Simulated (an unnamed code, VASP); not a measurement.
**Zn2B2P in VASP and in the unnamed code**

```
P B Zn
1.0
     0.00000    4.38664    2.76871
     0.00000   -4.38664    2.76871
     5.03514    0.00000   -2.76871
P B Zn
2 4 4
Direct
  0.00000 0.00000 0.00000
  0.75000 0.25000 0.50000
  0.32450 0.67550 0.00000
  0.67550 0.32450 0.00000
  0.42550 0.57450 0.50000
  0.07450 0.92550 0.50000
  0.37070 0.37070 0.74140
  0.62930 0.62930 0.25860
  0.37930 0.87930 0.75860
  0.12070 0.62070 0.24140
```

Alike in both runs: task single point; functional PBE; k mesh 6 × 6 × 6; occupations gaussian, width 0.2502 eV; no spin polarisation.

```csv
,VASP,unnamed code
version,VASP 6.6.1,unnamed code
potentials or method,"VASP PAW PBE potentials, release 64 (P, B, Zn)",PAW plane waves
plane-wave cutoff (eV),500,420
valence electrons in the cell,70,70
```

VASP gave:

| Property | Result |
| --- | --- |
| pressure (GPa) | 21.7 |
| traceless stress, the component that is largest in VASP (GPa) | 5.17 |
| rms of the force components (eV/Å) | 0.710 |

Task: Which values does the unnamed code return?

Result: Pressure (GPa): 21.2; traceless stress, the component that is largest in VASP (GPa): 5.05; rms of the force components (eV/Å): 0.701.

Atom by atom the forces differ by 0.010 eV/Å (rms over components).
